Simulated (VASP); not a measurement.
# SnO (P4/nmm) in VASP: notebook, part 2 of 2

VASP 6.6.1.

## 3. Single point, PBEsol+D3(BJ) (14.76 Å³/atom)

This run uses another cell than the first one, of 14.76 Å³/atom.

File INCAR:

```
PREC = Accurate ; ENCUT = 520
EDIFF = 1E-6 ; ISMEAR = 0
SIGMA = 0.1 ; LREAL = False
LASPH = True ; NELM = 100
ALGO = Normal ; ISIF = 2
LWAVE = False ; LCHARG = False
GGA = PS ; IVDW = 12
NBANDS = 28
```

File KPOINTS:

```
regular mesh
0
Gamma
  12 12 10
```

File POSCAR:

```
SnO
1.0
    3.6976967747      0.0000000000      0.0000000000
    0.0000000000      3.6976967747      0.0000000000
    0.0000000000      0.0000000000      4.3176413479
Sn O
2 2
Direct
    0.5000000000      0.0000000000      0.2691032098
    0.0000000000      0.5000000000      0.7308967902
    0.0000000000      0.0000000000      0.0000000000
    0.5000000000      0.5000000000      0.0000000000
```

Potentials or basis: VASP PAW PBE potentials, release 64 (Sn_d, O).

Launch:

```bash
cat potpaw_PBE.64/Sn_d/POTCAR potpaw_PBE.64/O/POTCAR > POTCAR
mpirun -np 1 vasp_std > vasp.out
```

Wall time 76 s (1 thread of Intel Xeon 6975P-C (Granite Rapids), shared host); peak memory 0.34 GiB.

The run converged. Its results:

```yaml
Free_energy: -25.0192 eV
Pressure: 6.4 GPa
Largest_force: 0.093 eV/Å
Band_gap_on_the_k_mesh: zero (bands 20 and 21 overlap by 1.07 eV)
Dispersion_energy_per_atom: -0.257 eV
```

Forces on the atoms (eV/Å):
```
Sn   0.000  0.000  0.093
Sn   0.000  0.000 -0.093
O    0.000  0.000  0.000
O    0.000  0.000  0.000
```

Levels at points of the mesh, in eV from the Fermi level:
| k point | band 17 | band 18 | band 19 | band 20 | band 21 | band 22 | band 23 | band 24 |
| --- | --- | --- | --- | --- | --- | --- | --- | --- |
| (0.00, 0.00, 0.00) | -3.85 | -3.42 | -3.42 | 0.13 | 2.95 | 4.08 | 4.08 | 6.01 |
| (0.50, 0.00, 0.00) | -5.31 | -5.31 | -3.33 | -3.33 | 3.99 | 3.99 | 5.78 | 5.78 |
| (0.50, 0.50, 0.00) | -2.71 | -2.71 | -2.05 | -2.05 | -0.93 | -0.93 | 4.61 | 4.61 |
| (0.00, 0.00, 0.50) | -3.44 | -3.44 | -2.42 | -1.89 | 1.82 | 1.98 | 1.98 | 3.25 |
| (0.50, 0.00, 0.50) | -5.20 | -5.20 | -1.92 | -1.92 | 3.36 | 3.36 | 4.92 | 4.92 |
| (0.50, 0.50, 0.50) | -3.51 | -3.51 | -2.72 | -2.72 | 2.00 | 2.00 | 5.31 | 5.31 |

Caveat: the cell stands under pressure; the PAW data sets were made with another functional, which shifts forces and pressure a little; spin-orbit coupling is left out, which moves the levels of the heavy elements.

## 4. Single point, PBEsol+D3(BJ) (15.25 Å³/atom)

This run uses another cell than the first one, of 15.25 Å³/atom.

File INCAR:

```
PREC = Accurate
ENCUT = 520
EDIFF = 1E-7
ISMEAR = 0
SIGMA = 0.1
LREAL = F
LASPH = T
NELM = 100
ALGO = Normal
ISIF = 2
LWAVE = F
LCHARG = F
GGA = PS
IVDW = 12
NBANDS = 28
```

KPOINTS is that of step 3.

File POSCAR:

```
SnO
1.0
    3.7227573621      0.0000000000      0.0000000000
    0.0000000000      3.7227573621      0.0000000000
    0.0000000000      0.0000000000      4.4001365273
Sn O
2 2
Direct
    0.5000000000      0.0000000000      0.2640258750
    0.0000000000      0.5000000000      0.7359741250
    0.0000000000      0.0000000000      0.0000000000
    0.5000000000      0.5000000000      0.0000000000
```

Launch:

```bash
cat potpaw_PBE.64/Sn_d/POTCAR potpaw_PBE.64/O/POTCAR > POTCAR
mpirun -np 1 vasp_std > vasp.out
```

It took 2 min on 1 thread of Intel Xeon 6975P-C (Granite Rapids), shared host; peak memory 0.35 GiB.

It converged, with:

```yaml
Free_energy: -25.0787 eV
Pressure: 3.8 GPa
Largest_force: 0.091 eV/Å
Band_gap_on_the_k_mesh: zero (bands 20 and 21 overlap by 0.88 eV)
Dispersion_energy_per_atom: -0.249 eV
```

Forces on the atoms (eV/Å):
```
Sn   0.000  0.000  0.091
Sn   0.000  0.000 -0.091
O    0.000  0.000  0.000
O    0.000  0.000  0.000
```

Levels at points of the mesh, in eV from the Fermi level:
| k point | band 18 | band 19 | band 20 | band 21 | band 22 | band 23 |
| --- | --- | --- | --- | --- | --- | --- |
| (0.00, 0.00, 0.00) | -3.34 | -3.34 | 0.12 | 2.78 | 4.18 | 4.18 |
| (0.50, 0.00, 0.00) | -5.18 | -3.20 | -3.20 | 3.84 | 3.84 | 5.80 |
| (0.50, 0.50, 0.00) | -2.64 | -2.00 | -2.00 | -0.75 | -0.75 | 4.57 |
| (0.00, 0.00, 0.50) | -3.36 | -2.36 | -2.13 | 1.80 | 2.16 | 2.16 |
| (0.50, 0.00, 0.50) | -5.09 | -1.87 | -1.87 | 3.21 | 3.21 | 5.01 |
| (0.50, 0.50, 0.50) | -3.34 | -2.65 | -2.65 | 2.06 | 2.06 | 5.07 |

Caveat: the cell stands under pressure; the PAW data sets were made with another functional, which shifts forces and pressure a little; spin-orbit coupling is left out, which moves the levels of the heavy elements.

## 5. Single point, PBEsol+D3(BJ) (15.73 Å³/atom)

This run uses another cell than the first one, of 15.73 Å³/atom.

File INCAR:

```
SYSTEM = SnO
ALGO = Normal
EDIFF = 1E-6
ENCUT = 520
GGA = PS
ISIF = 2
ISMEAR = 0
IVDW = 12
LASPH = .True.
LCHARG = .False.
LREAL = .False.
LWAVE = .False.
NBANDS = 28
NELM = 100
PREC = Accurate
SIGMA = 0.1
```

File KPOINTS:

```
k-points
0
Gamma
  12 12 10
  0 0 0
```

File POSCAR:

```
SnO
1.0
    3.7467317800      0.0000000000      0.0000000000
    0.0000000000      3.7467317800      0.0000000000
    0.0000000000      0.0000000000      4.4826443837
Sn O
2 2
Direct
    0.5000000000      0.0000000000      0.2587348228
    0.0000000000      0.5000000000      0.7412651772
    0.0000000000      0.0000000000      0.0000000000
    0.5000000000      0.5000000000      0.0000000000
```

Launch:

```bash
cat potpaw_PBE.64/Sn_d/POTCAR potpaw_PBE.64/O/POTCAR > POTCAR
mpirun -np 1 vasp_std > vasp.out
```

Run time: 2 min. Hardware: 1 thread of Intel Xeon 6975P-C (Granite Rapids), shared host; peak memory 0.35 GiB.

It converged, with:

```yaml
Free_energy: -25.1095 eV
Pressure: 1.7 GPa
Largest_force: 0.086 eV/Å
Band_gap_on_the_k_mesh: zero (bands 20 and 21 overlap by 0.68 eV)
Dispersion_energy_per_atom: -0.241 eV
```

Forces on the atoms (eV/Å):
```
Sn   0.000  0.000  0.086
Sn   0.000  0.000 -0.086
O    0.000  0.000  0.000
O    0.000  0.000  0.000
```

Levels at points of the mesh, in eV from the Fermi level:
```tsv
k point	band 16	band 17	band 18	band 19	band 20	band 21	band 22	band 23	band 24	band 25
(0.00, 0.00, 0.00)	-6.64	-3.67	-3.29	-3.29	0.09	2.60	4.26	4.26	5.39	6.28
(0.50, 0.00, 0.00)	-5.27	-5.10	-5.10	-3.10	-3.10	3.68	3.68	5.80	5.80	6.77
(0.50, 0.50, 0.00)	-5.36	-2.61	-2.61	-1.97	-1.97	-0.58	-0.58	4.52	4.52	8.27
(0.00, 0.00, 0.50)	-3.80	-3.31	-3.31	-2.37	-2.32	1.74	2.32	2.32	3.40	7.88
(0.50, 0.00, 0.50)	-5.89	-5.02	-5.02	-1.84	-1.84	3.05	3.05	5.08	5.08	7.16
(0.50, 0.50, 0.50)	-6.16	-3.19	-3.19	-2.61	-2.61	2.10	2.10	4.82	4.82	5.91
```

Caveat: semilocal functionals underestimate gaps, and a narrow one can read as zero; the PAW data sets were made with another functional, which shifts forces and pressure a little; spin-orbit coupling is left out, which moves the levels of the heavy elements.

## 6. Single point, PBEsol+D3(BJ)

This run uses another cell than the first one, of 16.22 Å³/atom.

File INCAR:

```
  PREC = Accurate
  ENCUT = 520
  EDIFF = 1E-7
  ISMEAR = 0
  SIGMA = 0.1
  LREAL = F
  LASPH = T
  NELM = 80
  ALGO = Normal
  ISIF = 2
  LWAVE = F
  LCHARG = F
  GGA = PS
  IVDW = 12
  NBANDS = 28
```

File KPOINTS:

```
regular mesh
0
Gamma
  12 12 10
```

File POSCAR:

```
SnO
1.0
    3.7706269926      0.0000000000      0.0000000000
    0.0000000000      3.7706269926      0.0000000000
    0.0000000000      0.0000000000      4.5628964850
Sn O
2 2
Direct
    0.5000000000      0.0000000000      0.2532510023
    0.0000000000      0.5000000000      0.7467489977
    0.0000000000      0.0000000000      0.0000000000
    0.5000000000      0.5000000000      0.0000000000
```

Potentials or basis: VASP PAW PBE potentials, release 64 (Sn_d, O).

Launch:

```bash
cat potpaw_PBE.64/Sn_d/POTCAR potpaw_PBE.64/O/POTCAR > POTCAR
mpirun -np 1 vasp_std > vasp.out
```

It took 2.2 min on 1 thread of Intel Xeon 6975P-C (Granite Rapids), shared host; peak memory 0.36 GiB.

Results (log left out):

- Free energy: -25.1192 eV
- Pressure: 0.3 GPa
- Largest force: 0.087 eV/Å
- Band gap on the k mesh: zero (bands 20 and 21 overlap by 0.47 eV)
- Dispersion energy per atom: -0.233 eV

Forces in eV/Å, atoms in the order of the input:
```
Sn   0.000  0.000  0.087
Sn   0.000  0.000 -0.087
O    0.000  0.000  0.000
O    0.000  0.000  0.000
```

Levels at points of the mesh, in eV from the Fermi level:
```
           k point  band 17  band 18  band 19  band 20  band 21  band 22  band 23  band 24
(0.00, 0.00, 0.00)    -3.63    -3.28    -3.28     0.02     2.40     4.33     4.33     5.07
(0.50, 0.00, 0.00)    -5.05    -5.05    -3.01    -3.01     3.51     3.51     5.79     5.79
(0.50, 0.50, 0.00)    -2.60    -2.60    -1.96    -1.96    -0.44    -0.44     4.47     4.47
(0.00, 0.00, 0.50)    -3.30    -3.30    -2.62    -2.29     1.65     2.45     2.45     3.42
(0.50, 0.00, 0.50)    -4.98    -4.98    -1.82    -1.82     2.88     2.88     5.12     5.12
(0.50, 0.50, 0.50)    -3.08    -3.08    -2.61    -2.61     2.14     2.14     4.57     4.57
```

Caveat: semilocal functionals underestimate gaps, and a narrow one can read as zero; the PAW data sets were made with another functional, which shifts forces and pressure a little; spin-orbit coupling is left out, which moves the levels of the heavy elements.

## 7. Summary

```csv
cell,gap on the mesh (eV),pressure (GPa),largest force (eV/Å)
"a = 3.669, b = 3.669, c = 4.241 Å, 4 atoms, atomic positions A",none,9.8,0.09
"a = 3.698, b = 3.698, c = 4.318 Å, 4 atoms, atomic positions B",none,6.4,0.09
"a = 3.723, b = 3.723, c = 4.400 Å, 4 atoms, atomic positions C",none,3.8,0.09
"a = 3.747, b = 3.747, c = 4.483 Å, 4 atoms, atomic positions D",none,1.7,0.09
"a = 3.771, b = 3.771, c = 4.563 Å, 4 atoms, atomic positions E",none,0.3,0.09
```

Alike in all rows: task single point; level PBEsol+D3(BJ); potentials or basis VASP PAW PBE potentials, release 64 (Sn_d, O); no spin polarisation; k mesh 12 × 12 × 10; cutoff (eV) 520; smearing gaussian 0.1 eV.

Caveats: the PAW data sets were made with another functional, which shifts forces and pressure a little; spin-orbit coupling is left out, which moves the levels of the heavy elements; the cell stands under pressure (at least some runs); semilocal functionals underestimate gaps, and a narrow one can read as zero (at least some runs).

Total energies depend on the potentials used, so only differences within one code and one set of settings carry meaning.
